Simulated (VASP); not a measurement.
Set up this calculation in VASP 6.6.1, as the native input.

- Task: single point
- Functional: PBEsol
- Potentials or basis: VASP PAW PBE potentials, release 64 (Bi_d, Se)
- Cutoff: 520 eV
- k mesh: 6 × 6 × 6
- Occupations: fermi-dirac, width 0.03 eV
- Spin: no spin polarisation
- Dipole correction: no
- Further INCAR settings: ALGO = Normal; EDIFF = 1e-07; NBANDS = 32

The structure of Bi2Se3 lies in POSCAR:

```
Bi2Se3
1.0
    2.0922142898      1.2079404834      9.5453300000
   -2.0922142898      1.2079404834      9.5453300000
    0.0000000000     -2.4158809668      9.5453300000
Bi Se
2 3
Direct
    0.4008000000      0.4008000000      0.4008000000
    0.5992000000      0.5992000000      0.5992000000
    0.0000000000      0.0000000000      0.0000000000
    0.2117000000      0.2117000000      0.2117000000
    0.7883000000      0.7883000000      0.7883000000
```

This cell differs from its parent crystal: equal xx and yy strain of +1 %.

The input as run:

INCAR

```
  PREC = Accurate
  ENCUT = 520
  EDIFF = 1E-7
  ISMEAR = -1
  SIGMA = 0.03
  LREAL = F
  LASPH = T
  NELM = 100
  ALGO = Normal
  ISIF = 2
  LWAVE = F
  LCHARG = T
  GGA = PS
  LELF = T
  LVHAR = T
  NBANDS = 32
```

KPOINTS

```
regular mesh
0
Gamma
  6 6 6
```

Potentials or basis: VASP PAW PBE potentials, release 64 (Bi_d, Se).

Launch:

```console
$ cat potpaw_PBE.64/Bi_d/POTCAR potpaw_PBE.64/Se/POTCAR > POTCAR
$ mpirun -np 1 vasp_std > vasp.out
```

It gave:

```
Pressure               : -1.5 GPa
Largest force          : 0.123 eV/Å
Band gap on the k mesh : 0.13 eV
```

Caveat: the cell differs from its parent crystal (equal xx and yy strain of +1 %); the PAW data sets were made with another functional, which shifts forces and pressure a little; spin-orbit coupling is left out, which moves the levels of the heavy elements.

It took 16 min on 1 thread of Oxide Virtual Turin-like Processor (shared host), peak memory 0.9 GiB.
